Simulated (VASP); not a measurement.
# TlHg3S2 (R-3m) in VASP: single point with PBE

Aim: the single point of TlHg3S2 with PBE.

Everything below comes from runs of VASP 6.6.1. Logs are shortened: lines on timing, memory, paths and dates and some standing lists are left out, and cuts for length are marked.

## 1. The cell of the first run

The structure is trigonal, space group R-3m (No. 166). Conventional cell: a = 4.786 Å, b = 4.786 Å, c = 26.417 Å, α = 90.00°, β = 90.00°, γ = 120.00°. Within 4.0 Å of Tl (site symmetry -3m) lie 2 Hg at 3.03 Å and 6 S at 3.71 Å. Hg (site symmetry -3m) has 6 Hg at 3.09 Å and 6 S at 3.37 Å within 4.1 Å. Within 3.7 Å of Hg (site symmetry 3m) lie 4 S at 2.82 to 3.30 Å and 1 Tl at 3.03 Å and 3 Hg at 3.09 Å. S (site symmetry 3m) has 7 Hg at 2.82 to 3.37 Å and 3 Tl at 3.71 Å within 3.8 Å.

The cell was generated, and may not be a known phase.

## 2. Single point, PBE

Input file INCAR:

```
SYSTEM = TlHg3S2
PREC = Accurate ; ENCUT = 500
EDIFF = 1E-6 ; ISMEAR = 0
SIGMA = 0.15 ; LREAL = .False.
LASPH = .True. ; NELM = 120
ALGO = Normal ; ISIF = 2
LWAVE = .False. ; LCHARG = .False.
GGA = PE ; NBANDS = 40
GGA_COMPAT = .False.
```

Input file KPOINTS:

```
Automatic mesh
0
Gamma
  3 3 3
  0 0 0
```

Input file POSCAR:

```
TlHg3S2
1.0
    2.3928587696      1.3815176548      8.8055314813
   -2.3928587696      1.3815176548      8.8055314813
    0.0000000000     -2.7630353096      8.8055314813
Tl Hg S
1 3 2
Direct
    0.5000000000      0.5000000000      0.5000000000
    0.0000000000      0.0000000000      0.0000000000
    0.3853204074      0.3853204074      0.3853204074
    0.6146795926      0.6146795926      0.6146795926
    0.7395233172      0.7395233172      0.7395233172
    0.2604766828      0.2604766828      0.2604766828
```

Potentials or basis: VASP PAW PBE potentials, release 64 (Tl_d, Hg, S).

Started as:

```bash
> cat potpaw_PBE.64/Tl_d/POTCAR potpaw_PBE.64/Hg/POTCAR potpaw_PBE.64/S/POTCAR > POTCAR
> mpirun -np 1 vasp_std > vasp.out
```

OUTCAR:

```text
SYSTEM = TlHg3S2
   PREC = Accurate
   ENCUT = 500
   EDIFF = 1E-6
   ISMEAR = 0
   LREAL = .False.
   LASPH = .True.
   NELM = 120
   ISIF = 2
   GGA = PE

 ion  position               nearest neighbor table
   1  0.500  0.500  0.500-   3 3.03   4 3.03
   2  0.000  0.000  0.000-   4 3.09   4 3.09   3 3.09   3 3.09   4 3.09   3 3.09
   3  0.385  0.385  0.385-   5 2.82   5 2.82   5 2.82   1 3.03   2 3.09   2 3.09   2 3.09   6 3.30

   4  0.615  0.615  0.615-   6 2.82   6 2.82   6 2.82   1 3.03   2 3.09   2 3.09   2 3.09   5 3.30

   5  0.740  0.740  0.740-   3 2.82   3 2.82   3 2.82   4 3.30
   6  0.260  0.260  0.260-   4 2.82   4 2.82   4 2.82   3 3.30

  LATTYP: Found a trigonal (rhomboedric) cell.
 ALAT       =     9.2288541428
 COS(alpha) =     0.8655475983

  Lattice vectors:

 A1 = (   2.3928587696,   1.3815176548,   8.8055314813)
 A2 = (  -2.3928587696,   1.3815176548,   8.8055314813)
 A3 = (   0.0000000000,  -2.7630353096,   8.8055314813)

Analysis of symmetry for initial positions (statically):
=====================================================================
 Subroutine PRICEL returns:
 Original cell was already a primitive cell.

 Routine SETGRP: Setting up the symmetry group for a
 trigonal (rhombohedral) supercell.

 Subroutine GETGRP returns: Found 12 space group operations
 (whereof 12 operations were pure point group operations)
 out of a pool of 12 trial point group operations.

The static configuration has the point symmetry D_3d.

Analysis of symmetry for dynamics (positions and initial velocities):
=====================================================================
 Subroutine PRICEL returns:
 Original cell was already a primitive cell.

 Routine SETGRP: Setting up the symmetry group for a
 trigonal (rhombohedral) supercell.

 Subroutine GETGRP returns: Found 12 space group operations
 (whereof 12 operations were pure point group operations)
 out of a pool of 12 trial point group operations.

The dynamic configuration has the point symmetry D_3d.

 Subroutine INISYM returns: Found 12 space group operations
 (whereof 12 operations are pure point group operations),
 and found     1 'primitive' translations

----------------------------------------------------------------------------------------

                                     Primitive cell

[... 79 lines left out ...]
   EDIFF  = 0.1E-05   stopping-criterion for ELM
   LREAL  =      F    real-space projection
   EDIFFG = 0.1E-04   stopping-criterion for IOM
   NSW    =      0    number of steps for IOM
   IBRION =     -1    ionic relax: 0-MD 1-quasi-New 2-CG
   NFREE  =      0    steps in history (QN), initial steepest desc. (CG)
   ISIF   =      2    stress and relaxation
   ISYM   =      2    0-nonsym 1-usesym 2-fastsym
   POTIM  = 0.5000    time-step for ionic-motion
   TEBEG  =    0.0;   TEEND  =   0.0 temperature during run
   PSTRESS=    0.0 pullay stress
   NELECT =      61.0000    total number of electrons
   NUPDOWN=      -1.0000    fix difference up-down
   EMIN   =  10.00;   EMAX   =-10.00  energy-range for DOS
   EFERMI =   0.00;   METHOD = LEGACY
   ISMEAR =     0;   SIGMA  =   0.15  broadening in eV -4-tet -1-fermi 0-gaus
   EFERMI_NEDOS =   21; number of points for ismear=-14 and -15
   IALGO  =     38    algorithm
   IMIX   =      4    mixing-type and parameters
     AMIX     =   0.40;   BMIX     =  1.00
     AMIX_MAG =   1.60;   BMIX_MAG =  1.00
  volume/ion in A,a.u.               =      29.11       196.44
  Fermi-wavevector in a.u.,A,eV,Ry     =   1.152899  2.178664 18.084545  1.329177
  Thomas-Fermi vector in A             =   2.289547
   LORBIT       =      0    0 simple, 1 ext, 2 COOP (PROOUT), +10 PAW based schemes
   GGA     = PE    functional components
   LHFCALC =     F    Hartree Fock is set to
   AEXX    =    0.0000 exact exchange contribution
   IVDW    =     0    specifies the selected vdW correction
   LEPSILON=     F    determine dielectric tensor
   LRPA    =     F    only Hartree local field effects (RPA)
 non-spin polarized calculation
 Gauss-broadening in eV      SIGMA  =   0.15
  energy-cutoff  :      500.00
  volume of cell :      174.65
 maximum number of plane-waves:      4451
 NGX is ok and might be reduce to    70

 number of electron      61.0000006 magnetization

 Free energy of the ion-electron system (eV)
  ---------------------------------------------------
  ext. energy  EPLUGINS =         0.00000000
  ---------------------------------------------------
  free energy    TOTEN  =       -10.08882761 eV

  energy without entropy =      -10.05194171  energy(sigma->0) =      -10.07038466

 E-fermi :   2.3635     XC(G=0):  -9.0441

 val. band max:        2.3295354551   @ k =   0.3333   0.3333   0.0000
 cond. band min:       2.4574720763   @ k =   0.3333   0.0000   0.0000
 fundamental gap:      0.1279366212
 Fermi energy:         2.3635493285

 k-point     1 :       0.0000    0.0000    0.0000
  band No.  band energies     occupation
      1     -10.1695      2.00000
      2      -9.9127      2.00000
      3      -9.3304      2.00000
      4      -9.2412      2.00000
      5      -9.2412      2.00000
      6      -9.2230      2.00000
[... 247 lines left out ...]
     39       8.6606      0.00000
     40       8.9919      0.00000

------------------------ aborting loop because EDIFF is reached ----------------------------------------

  FORCE on cell =-STRESS in cart. coord.  units (eV):
  Direction    XX          YY          ZZ          XY          YZ          ZX
  --------------------------------------------------------------------------------------
  -------------------------------------------------------------------------------------
  Total       -0.5953044     -0.5953044      0.8161433      0.0000000      0.0000000      0.0000000
  in kB       -5.4609643     -5.4609643      7.4868077      0.0000000      0.0000000      0.0000000
  external PRESSURE =      -1.1450403 kB  Pullay stress =       0.0000000 kB

 VOLUME and BASIS-vectors are now :
 -----------------------------------------------------------------------------
  energy-cutoff  :      500.00
  volume of cell :      174.65
      direct lattice vectors                 reciprocal lattice vectors
     2.392858770  1.381517655  8.805531481     0.208955082  0.120640273  0.037854993
    -2.392858770  1.381517655  8.805531481    -0.208955082  0.120640273  0.037854993
     0.000000000 -2.763035310  8.805531481     0.000000000 -0.241280545  0.037854993

 POSITION                                       TOTAL-FORCE (eV/Angst)
 -----------------------------------------------------------------------------------
      0.00000      0.00000     13.20830         0.000000      0.000000      0.000000
      0.00000      0.00000      0.00000        -0.000000      0.000000      0.000000
      0.00000      0.00000     10.17885         0.000000      0.000000     -0.003548
      0.00000      0.00000     16.23774         0.000000      0.000000      0.003548
      0.00000      0.00000     19.53569         0.000000      0.000000     -0.021764
      0.00000      0.00000      6.88091         0.000000     -0.000000      0.021764
 -----------------------------------------------------------------------------------
    total drift:                                0.000000     -0.000000      0.000000

  FREE ENERGIE OF THE ION-ELECTRON SYSTEM (eV)
  ---------------------------------------------------
  free  energy   TOTEN  =       -10.0888276062 eV

  energy  without entropy=      -10.0519417106  energy(sigma->0) =      -10.07038466
```

OSZICAR:

```text
N       E                     dE             d eps       ncg     rms          rms(c)
DAV:   1     0.418037524994E+03    0.41804E+03   -0.28563E+04   480   0.133E+03
DAV:   2     0.104853061505E+02   -0.40755E+03   -0.38886E+03   520   0.333E+02
DAV:   3    -0.113420287456E+02   -0.21827E+02   -0.21472E+02   576   0.731E+01
DAV:   4    -0.116001696181E+02   -0.25814E+00   -0.25803E+00   544   0.747E+00
DAV:   5    -0.116045104392E+02   -0.43408E-02   -0.43407E-02   568   0.101E+00    0.111E+01
DAV:   6    -0.100655171156E+02    0.15390E+01   -0.49733E+00   576   0.137E+01    0.936E+00
DAV:   7    -0.101016967353E+02   -0.36180E-01   -0.67637E-01   512   0.361E+00    0.470E+00
DAV:   8    -0.100907052874E+02    0.10991E-01   -0.74030E-02   520   0.146E+00    0.822E-01
DAV:   9    -0.100878817767E+02    0.28235E-02   -0.15422E-02   560   0.756E-01    0.286E-01
DAV:  10    -0.100886129723E+02   -0.73120E-03   -0.19635E-03   488   0.233E-01    0.107E-01
DAV:  11    -0.100887744701E+02   -0.16150E-03   -0.16207E-04   536   0.540E-02    0.309E-02
DAV:  12    -0.100888189700E+02   -0.44500E-04   -0.56234E-05   512   0.332E-02    0.113E-02
DAV:  13    -0.100888245438E+02   -0.55738E-05   -0.79704E-06   536   0.157E-02    0.508E-03
DAV:  14    -0.100888273430E+02   -0.27992E-05   -0.35540E-06   456   0.700E-03    0.147E-03
DAV:  15    -0.100888276062E+02   -0.26324E-06   -0.27034E-07   336   0.202E-03
   1 F= -.10088828E+02 E0= -.10070385E+02  d E =-.368859E-01
```

Run time: 5.1 min. Hardware: 1 thread of Intel Xeon 8481C, shared host; peak memory 0.66 GiB.

Results:

* Free energy: -10.0888 eV
* Pressure: -0.1 GPa
* Largest force: 0.022 eV/Å
* Band gap on the k mesh: zero (an odd number of electrons rules out a gap without spin polarisation)

Forces on the atoms (eV/Å):
```
Tl   0.000  0.000  0.000
Hg   0.000  0.000  0.000
Hg   0.000  0.000 -0.004
Hg   0.000  0.000  0.004
S    0.000  0.000 -0.022
S    0.000  0.000  0.022
```

Stress tensor (GPa, compression positive):
```
-0.55  0.00  0.00
 0.00 -0.55  0.00
 0.00  0.00  0.75
```

Levels at points of the mesh, in eV from the Fermi level:
```csv
k point,band 27,band 28,band 29,band 30,band 31,band 32,band 33,band 34,band 35,band 36
"(0.00, 0.00, 0.00)",-1.51,-1.51,-1.50,-1.50,-0.48,1.61,2.70,2.70,2.70,4.32
```

Caveat: the k points lie up to 0.51 Å⁻¹ apart, too coarse for converged energies and pressures of a metal; spin-orbit coupling is left out, which moves the levels of the heavy elements.

The gap in the log of VASP goes by the Fermi energy; the results here count the filled bands.